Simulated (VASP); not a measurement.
# WSO in VASP: single point with HSE06

Aim: the single point of WSO with HSE06.

All numbers are computed with VASP 6.6.1; they aren't measurements. Logs are shortened: lines on timing, memory, paths and dates and some standing lists are left out, and cuts for length are marked.

### Step 1. The cell of the first run

The cell holds a slab with vacuum, 3 atoms: a = 3.037 Å, b = 3.037 Å, c = 30.212 Å, α = 90.00°, β = 90.00°, γ = 120.00°.

### Step 2. Single point, HSE06 (strain +1.5%)

File POSCAR:

```
WSO
1.0
    3.0369495472      0.0000000000      0.0000000000
   -1.5184747736      2.6300754579      0.0000000000
    0.0000000000      0.0000000000     30.2124244000
W O S
1 1 1
Direct
    0.3333333333      0.6666666667      0.3030663944
    0.6666666667      0.3333333333      0.3408083913
    0.6666666667      0.3333333333      0.2497972892
```

File INCAR.step1:

```
  PREC = Accurate
  ENCUT = 520
  EDIFF = 1E-5
  ISMEAR = 0
  SIGMA = 0.01
  LREAL = F
  LASPH = T
  NELM = 100
  ALGO = Normal
  ISIF = 2
  LWAVE = T
  LDIPOL = T
  IDIPOL = 3
  DIPOL = 0.5 0.5 0.298
  NBANDS = 20
  GGA = PE
```

File INCAR.step2:

```
  PREC = Accurate
  ENCUT = 520
  EDIFF = 1E-6
  ISMEAR = 0
  SIGMA = 0.01
  LREAL = F
  LASPH = T
  NELM = 100
  ALGO = Normal
  ISIF = 2
  LWAVE = F
  LCHARG = T
  LDIPOL = T
  IDIPOL = 3
  DIPOL = 0.5 0.5 0.298
  GGA = PE
  LHFCALC = T
  HFSCREEN = 0.2079
  PRECFOCK = Normal
  LELF = T
  LVHAR = T
  LVACPOTAV = T
  NBANDS = 20
  ISTART = 1
```

File KPOINTS:

```
regular mesh
0
Gamma
  6 6 1
```

Potentials or basis: VASP PAW PBE potentials, release 64 (W_sv, O, S).

Run with:

```
> cat potpaw_PBE.64/W_sv/POTCAR potpaw_PBE.64/O/POTCAR potpaw_PBE.64/S/POTCAR > POTCAR
> cp INCAR.step1 INCAR
> mpirun -np 1 vasp_std > vasp.out
> cp INCAR.step2 INCAR
> mpirun -np 1 vasp_std > vasp.out
```

OUTCAR:

```text
PREC = Accurate
   ENCUT = 520
   EDIFF = 1E-6
   ISMEAR = 0
   LREAL = F
   LASPH = T
   NELM = 100
   ISIF = 2
   GGA = PE
   LHFCALC = T
   HFSCREEN = 0.2079
   PRECFOCK = Normal
   ISTART = 1

 ion  position               nearest neighbor table
   1  0.333  0.667  0.303-   2 2.09   2 2.09   2 2.09   3 2.38   3 2.38   3 2.38
   2  0.667  0.333  0.341-   1 2.09   1 2.09   1 2.09
   3  0.667  0.333  0.250-   1 2.38   1 2.38   1 2.38

  LATTYP: Found a hexagonal cell.
 ALAT       =     3.0369495472
 C/A-ratio  =     9.9482799864

  Lattice vectors:

 A1 = (   3.0369495472,   0.0000000000,   0.0000000000)
 A2 = (  -1.5184747736,   2.6300754579,   0.0000000000)
 A3 = (   0.0000000000,   0.0000000000,  30.2124244000)

Analysis of symmetry for initial positions (statically):
=====================================================================
 Subroutine PRICEL returns:
 Original cell was already a primitive cell.

 Routine SETGRP: Setting up the symmetry group for a
 hexagonal supercell.

 Subroutine GETGRP returns: Found  6 space group operations
 (whereof  6 operations were pure point group operations)
 out of a pool of 24 trial point group operations.

The static configuration has the point symmetry C_3v.

Analysis of symmetry for dynamics (positions and initial velocities):
=====================================================================
 Subroutine PRICEL returns:
 Original cell was already a primitive cell.

 Routine SETGRP: Setting up the symmetry group for a
 hexagonal supercell.

 Subroutine GETGRP returns: Found  6 space group operations
 (whereof  6 operations were pure point group operations)
 out of a pool of 24 trial point group operations.

The dynamic configuration has the point symmetry C_3v.

 Subroutine INISYM returns: Found  6 space group operations
 (whereof  6 operations are pure point group operations),
 and found     1 'primitive' translations

----------------------------------------------------------------------------------------

                                     Primitive cell

  volume of cell :     241.3189

  direct lattice vectors                    reciprocal lattice vectors
     3.036949547  0.000000000  0.000000000     0.329277778  0.190108614  0.000000000
    -1.518474774  2.630075458  0.000000000     0.000000000  0.380217228  0.000000000
     0.000000000  0.000000000 30.212424400     0.000000000  0.000000000  0.033098966

  length of vectors
     3.036949547  3.036949547 30.212424400     0.380217228  0.380217228  0.033098966

  position of ions in fractional coordinates (direct lattice)
     0.333333333  0.666666667  0.303066394
     0.666666667  0.333333333  0.340808391
     0.666666667  0.333333333  0.249797289

  ion indices of the primitive-cell ions
   primitive index   ion index
                 1           1
                 2           2
                 3           3

----------------------------------------------------------------------------------------

 KPOINTS: regular mesh

Automatic generation of k-mesh.
 Grid dimensions read from file:
 generate k-points for:    6    6    1

 Generating k-lattice:

  Cartesian coordinates                     Fractional coordinates (reciprocal lattice)
     0.054879630  0.031684769  0.000000000     0.166666667 -0.000000000  0.000000000
     0.000000000  0.063369538  0.000000000     0.000000000  0.166666667  0.000000000
     0.000000000  0.000000000  0.033098966     0.000000000  0.000000000  1.000000000

  Length of vectors
     0.063369538  0.063369538  0.033098966

  Shift w.r.t. Gamma in fractional coordinates (k-lattice)
     0.000000000  0.000000000  0.000000000

 Subroutine IBZKPT returns following result:
 ===========================================

 Found      7 irreducible k-points:

 Following reciprocal coordinates:
            Coordinates               Weight
  0.000000  0.000000  0.000000      1.000000
  0.166667  0.000000  0.000000      6.000000
  0.333333 -0.000000  0.000000      6.000000
  0.500000  0.000000  0.000000      3.000000
  0.166667  0.166667  0.000000      6.000000
  0.333333  0.166667  0.000000     12.000000
  0.333333  0.333333  0.000000      2.000000
   k-points           NKPTS =      7   k-points in BZ     NKDIM =     36   number of bands    NBANDS=     20
   number of dos      NEDOS =    301   number of ions     NIONS =      3
   total plane-waves  NPLWV = 138240
   dimension x,y,z NGX =    24 NGY =   24 NGZ =  240
   dimension x,y,z NGXF=    48 NGYF=   48 NGZF=  480
   ions per type =               1   1   1
   NGX,Y,Z   is equivalent  to a cutoff of  13.14, 13.14, 13.21 a.u.
   NGXF,Y,Z  is equivalent  to a cutoff of  26.28, 26.28, 26.41 a.u.
 SYSTEM =  unknown system
   PREC   = accura    normal or accurate (medium, high low for compatibility)
   ISTART =      1    job   : 0-new  1-cont  2-samecut
   ICHARG =      0    charge: 1-file 2-atom 10-const
   ISPIN  =      1    spin polarized calculation?
   LNONCOLLINEAR =      F non collinear calculations
   LSORBIT =      F    spin-orbit coupling
   LASPH  =      T    aspherical Exc in radial PAW
   ENCUT  =  520.0 eV  38.22 Ry    6.18 a.u.   5.65  5.65 56.18*2*pi/ulx,y,z
   NELM   =    100;   NELMIN=  2; NELMDL=  0     # of ELM steps
   EDIFF  = 0.1E-05   stopping-criterion for ELM
   LREAL  =      F    real-space projection
   EDIFFG = 0.1E-04   stopping-criterion for IOM
   NSW    =      0    number of steps for IOM
   IBRION =     -1    ionic relax: 0-MD 1-quasi-New 2-CG
   NFREE  =      0    steps in history (QN), initial steepest desc. (CG)
   ISIF   =      2    stress and relaxation
   ISYM   =      3    0-nonsym 1-usesym 2-fastsym
   POTIM  = 0.5000    time-step for ionic-motion
   TEBEG  =    0.0;   TEEND  =   0.0 temperature during run
   PSTRESS=    0.0 pullay stress
   NELECT =      26.0000    total number of electrons
   NUPDOWN=      -1.0000    fix difference up-down
   EMIN   =  10.00;   EMAX   =-10.00  energy-range for DOS
   EFERMI =   0.00;   METHOD = LEGACY
   ISMEAR =     0;   SIGMA  =   0.01  broadening in eV -4-tet -1-fermi 0-gaus
   EFERMI_NEDOS =   21; number of points for ismear=-14 and -15
   IALGO  =     38    algorithm
   IMIX   =      1    mixing-type and parameters
     AMIX     =   0.40;   BMIX     =  1.00
     AMIX_MAG =   1.60;   BMIX_MAG =  1.00
  volume/ion in A,a.u.               =      80.44       542.83
  Fermi-wavevector in a.u.,A,eV,Ry     =   0.778996  1.472090  8.256498  0.606836
  Thomas-Fermi vector in A             =   1.882009
   LORBIT       =      0    0 simple, 1 ext, 2 COOP (PROOUT), +10 PAW based schemes
   GGA     = PE    functional components
   LHFCALC =     T    Hartree Fock is set to
   PRECFOCK=normal    Normal, Fast or Accurate (Low or Medium for compatibility)
   ENCUT4O =  -1.0   cutoff for four orbital integrals eV
   NKREDX  =     1    reduce k-point grid by
   NKREDY  =     1    reduce k-point grid by
   NKREDZ  =     1    reduce k-point grid by
   AEXX    =    0.2500 exact exchange contribution
   HFSCREEN=    0.2079 screening length (either q_TF or 0.3 A-1)
   HFSCREENC=   0.2079 screening length for correlation (either q_TF or 0.3 A-1)
   ENCUTFOCK=  -1.0 apply spherical cutoff to Coloumb kernel
   IVDW    =     0    specifies the selected vdW correction
   LEPSILON=     F    determine dielectric tensor
   LRPA    =     F    only Hartree local field effects (RPA)
 non-spin polarized calculation
 Gauss-broadening in eV      SIGMA  =   0.01
  energy-cutoff  :      520.00
  volume of cell :      241.32
 maximum number of plane-waves:      6533
 NGX is ok and might be reduce to    24
  NGX = 18; NGY = 18; NGZ =180

 number of electron      26.0000005 magnetization

 dipolmoment           0.000000      0.000000      0.068712 electrons x Angstroem

 Free energy of the ion-electron system (eV)
  ---------------------------------------------------
  ext. energy  EPLUGINS =         0.00000000
  ---------------------------------------------------
  free energy    TOTEN  =       -31.03668267 eV

  energy without entropy =      -31.03668267  energy(sigma->0) =      -31.03668267

 E-fermi :  -3.4695     XC(G=0):  -2.0183

 val. band max:       -3.6318930848   @ k =   0.0000   0.0000   0.0000
 cond. band min:      -1.8661208948   @ k =   0.3333   0.3333   0.0000
 fundamental gap:      1.7657721899
 Fermi energy:        -3.4694703256

 k-point     1 :       0.0000    0.0000    0.0000
  band No.  band energies     occupation
      1     -82.7969      2.00000
      2     -45.5994      2.00000
      3     -45.2448      2.00000
      4     -45.2448      2.00000
      5     -25.4506      2.00000
      6     -20.3793      2.00000
[... 12 lines left out ...]
     19       1.1698      0.00000
     20       1.6793      0.00000

 k-point     2 :       0.1667    0.0000    0.0000
  band No.  band energies     occupation
      1     -82.7868      2.00000
      2     -45.5678      2.00000
      3     -45.4154      2.00000
      4     -45.2820      2.00000
      5     -25.2646      2.00000
      6     -20.0587      2.00000
[... 12 lines left out ...]
     19       2.1523      0.00000
     20       2.5536      0.00000

 k-point     3 :       0.3333   -0.0000    0.0000
  band No.  band energies     occupation
      1     -82.7667      2.00000
      2     -45.7457      2.00000
      3     -45.5018      2.00000
      4     -45.3556      2.00000
      5     -24.9736      2.00000
      6     -19.1903      2.00000
[... 12 lines left out ...]
     19       3.9405      0.00000
     20       4.4042      0.00000

 k-point     4 :       0.5000    0.0000    0.0000
  band No.  band energies     occupation
      1     -82.7566      2.00000
      2     -45.9043      2.00000
      3     -45.4692      2.00000
      4     -45.3920      2.00000
      5     -24.8670      2.00000
      6     -18.5767      2.00000
[... 12 lines left out ...]
     19       5.3738      0.00000
     20       5.5748      0.00000

 k-point     5 :       0.1667    0.1667    0.0000
  band No.  band energies     occupation
      1     -82.7717      2.00000
      2     -45.6336      2.00000
      3     -45.5179      2.00000
      4     -45.3702      2.00000
      5     -25.0325      2.00000
      6     -19.4430      2.00000
[... 12 lines left out ...]
     19       3.3797      0.00000
     20       4.0195      0.00000

 k-point     6 :       0.3333    0.1667    0.0000
  band No.  band energies     occupation
      1     -82.7566      2.00000
      2     -45.8215      2.00000
      3     -45.4805      2.00000
      4     -45.4687      2.00000
      5     -24.8521      2.00000
      6     -18.5837      2.00000
[... 12 lines left out ...]
     19       5.2118      0.00000
     20       5.7505      0.00000

 k-point     7 :       0.3333    0.3333    0.0000
  band No.  band energies     occupation
      1     -82.7516      2.00000
      2     -45.7360      2.00000
      3     -45.6675      2.00000
      4     -45.4533      2.00000
      5     -24.7899      2.00000
      6     -18.2199      2.00000
[... 12 lines left out ...]
     19       6.7569      0.00000
     20       7.7768      0.00000

------------------------ aborting loop because EDIFF is reached ----------------------------------------

  FORCE on cell =-STRESS in cart. coord.  units (eV):
  Direction    XX          YY          ZZ          XY          YZ          ZX
  --------------------------------------------------------------------------------------
  -------------------------------------------------------------------------------------
  Total       -2.7239435     -2.7239435     -0.7260949      0.0000000      0.0000000      0.0000000
  in kB      -18.0849503    -18.0849503     -4.8207276      0.0000000      0.0000000      0.0000000
  external PRESSURE =     -13.6635427 kB  Pullay stress =       0.0000000 kB

 VOLUME and BASIS-vectors are now :
 -----------------------------------------------------------------------------
  energy-cutoff  :      520.00
  volume of cell :      241.32
      direct lattice vectors                 reciprocal lattice vectors
     3.036949547  0.000000000  0.000000000     0.329277778  0.190108614  0.000000000
    -1.518474774  2.630075458  0.000000000     0.000000000  0.380217228  0.000000000
     0.000000000  0.000000000 30.212424400     0.000000000  0.000000000  0.033098966

 POSITION                                       TOTAL-FORCE (eV/Angst)
 -----------------------------------------------------------------------------------
     -0.00000      1.75338      9.15637         0.000000      0.000000     -0.099958
      1.51847      0.87669     10.29665        -0.000000      0.000000     -0.183446
      1.51847      0.87669      7.54698        -0.000000     -0.000000      0.283403
 -----------------------------------------------------------------------------------
    total drift:                               -0.000001      0.000001      0.000856

  FREE ENERGIE OF THE ION-ELECTRON SYSTEM (eV)
  ---------------------------------------------------
  free  energy   TOTEN  =       -31.0366826657 eV

  energy  without entropy=      -31.0366826657  energy(sigma->0) =      -31.03668267

 vacuum level on the upper side and lower side of the slab         3.095         1.510
```

It took 35 min on 1 thread of AMD EPYC 7R13 (Zen 3), shared host; peak memory 0.5 GiB.

Results:

- Free energy: -31.0367 eV
- Largest force: 0.283 eV/Å
- Band gap on the k mesh: 1.77 eV (least direct gap 2.94 eV)

Forces in eV/Å, atoms in the order of the input:
```
W    0.000  0.000 -0.100
O    0.000  0.000 -0.183
S    0.000  0.000  0.283
```

Levels at points of the mesh, in eV from the valence-band top:
| k point | band 11 | band 12 | band 13 | band 14 | band 15 | band 16 |
| --- | --- | --- | --- | --- | --- | --- |
| (0.00, 0.00, 0.00) | -2.81 | -2.81 | 0.00 | 2.95 | 2.95 | 3.46 |
| (0.50, 0.00, 0.00) | -3.55 | -2.99 | -1.67 | 3.08 | 3.40 | 4.20 |

Caveat: the cell differs from its parent crystal (strain +1.5%); the PAW data sets were made with another functional, which shifts forces and pressure a little; spin-orbit coupling is left out, which moves the levels of the heavy elements.
